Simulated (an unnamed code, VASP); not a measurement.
**Two plane-wave programs on CaHfO**

The input INCAR:

```
SYSTEM = CaHfO
PREC = Accurate
ENCUT = 600
EDIFF = 1E-6
ISMEAR = 0
SIGMA = 0.1
LREAL = .False.
LASPH = .True.
NELM = 60
ALGO = Normal
ISIF = 3
LWAVE = .False.
LCHARG = .False.
GGA = PE
IBRION = 2
NSW = 100
EDIFFG = -0.01
```

Contents of KPOINTS:

```
regular mesh
0
Gamma
  12 12 8
  0 0 0
```

The input POSCAR:

```
CaHfO
1.0
    3.6018915604      0.0000000000      0.0000000000
   -1.8009457802      3.1193295930      0.0000000000
    0.0000000000      0.0000000000      6.2246334168
Ca Hf O
1 1 1
Direct
    0.0000000000      0.0000000000      0.5000000000
    0.6666666667      0.3333333333      0.0000000000
    0.3333333333      0.6666666667      0.5000000000
```

Input for the unnamed code:

```yaml
crystal:
  lattice:
    - [3.6018915604, 0.0, 0.0]
    - [-1.8009457802, 3.119329593, 0.0]
    - [0.0, 0.0, 6.2246334168]
  atoms:
    - { symbol: Ca, position: [0.0, 0.0, 0.5] }
    - { symbol: Hf, position: [0.6666666667, 0.3333333333, 0.0] }
    - { symbol: O, position: [0.3333333333, 0.6666666667, 0.5] }
basis:
  ecutwfc: 420
kpoints:
  mp_grid: { grid: [12, 12, 8] }
hamiltonian:
  xc: pbe
scf:
  occupations: { method: gaussian, width: 0.1 }
output:
  forces: true
  stress: true
  eigenvalues: true
  write_density: true
  write_potential: true
  elf: true
  volumetric_format: npy
relax:
  adjacent_minimum: "off"
  f_tol: 0.01
  max_steps: 80
  cell: { stress_tol: 0.05 }
```

Change from the starting cell: species swapped into the GdAlGa type (P-6m2, No. 187).

Alike in both runs: task relaxation of cell and atoms; functional PBE; k mesh 12 × 12 × 8; occupations gaussian, width 0.1 eV; no spin polarisation.

|  | VASP | unnamed code |
| --- | --- | --- |
| version | VASP 6.6.1 | unnamed code |
| potentials or method | VASP PAW PBE potentials, release 64 (Ca_sv, Hf_pv, O) | scalar-relativistic, plane waves, PAW |
| plane-wave cutoff (eV) | 600 | 420 |
| valence electrons in the cell | 26 | 42 |

|  | VASP | unnamed code | unnamed code less VASP |
| --- | --- | --- | --- |
| gap on the k mesh at the Fermi level, each at its own relaxed structure (eV) | none | none | - |
| relaxed volume (Å³/atom) | 23.75 | 23.73 | -0.024 |
| relaxed length of the cell vector where the two differ most in proportion (Å) | 6.349 | 6.374 | +0.0255 |

A gap of «none» marks a metal or a gap that the smearing closes. VASP's potentials hold 26 valence electrons a cell and the unnamed code's 42, so a difference there can come from the potentials and not from the codes.

Spin-orbit coupling is off throughout.

Cost of the runs:

|  | unnamed code | VASP |
| --- | --- | --- |
| wall time | 125 s | not given |
| run on | 1 thread | 1 core |
| processor | Arm Neoverse V2 | Intel Xeon 6975P-C (Granite Rapids) |
| launch command | `dft run input.yaml --threads 1 --pin off --max-ram 2560MiB --backend cpu --events-out ev --progress --plain --runs-dir out` | `mpirun -np 1 vasp_std > vasp.out` |

Each run was timed once on a host shared with other jobs, which can slow it. The unnamed code's time covers its whole relaxation, of 6 steps. The unnamed code was a development build.
